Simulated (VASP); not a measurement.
Runs of VASP 6.6.1 on Cu3O2. The structure is that of space group I4/mmm (No. 139), or close to it. The cells are those of the table. 

| potentials or basis | cell | cutoff (eV) | gap on the mesh (eV) | pressure (GPa) |
| --- | --- | --- | --- | --- |
| VASP PAW PBE potentials, release 64 (Cu_sv_GW, O) | a = 4.547 Å, angles 125.7, 125.7, 80.3°, 5 atoms | 820 | none | 10.0 |
| VASP PAW PBE potentials, release 64 (Cu, O) | a = 4.853 Å, angles 129.4, 129.4, 74.4°, 5 atoms | 520 | none | (b) |
| VASP PAW PBE potentials, release 64 (Cu, O) | a = 4.871 Å, angles 129.1, 129.1, 74.9°, 5 atoms | 520 | none | -11.7 |
| VASP PAW PBE potentials, release 64 (Cu_sv_GW, O) | a = 4.610 Å, angles 129.3, 129.3, 74.5°, 5 atoms | 820 | none | (a) |
| VASP PAW PBE potentials, release 64 (Cu, O) | a = 4.914 Å, angles 130.6, 130.6, 72.5°, 5 atoms | 520 | none | -12.5 |

Alike in all rows: task single point; level PBE; no spin polarisation; k mesh 14 × 14 × 14; smearing gaussian 0.15 eV.

Fill in the values left out.

(a) 5.5; (b) -10.7.

Caveats: the stress differs along the axes, from 0 to 30 GPa (at least some runs); the stress differs along the axes, from -20 to -6 GPa (at least some runs); the stress differs along the axes, from -21 to -7 GPa (at least some runs); the cell stands under pressure (at least some runs); the stress differs along the axes, from -25 to -6 GPa (at least some runs).

A gap of «none» marks levels without a gap at the run's occupations.

The runs don't all hold the same shells in valence.

Cost: 5 timed runs behind this (PBE single point; inputs of 5 atoms) took 19 to 34 min of wall time each (median 23 min), on one MPI rank of Intel Xeon 8259CL or Intel Xeon Platinum 8488C (Sapphire Rapids). Launch command: `mpirun -np 1 vasp_std > vasp.out`. The hosts were shared with other jobs.
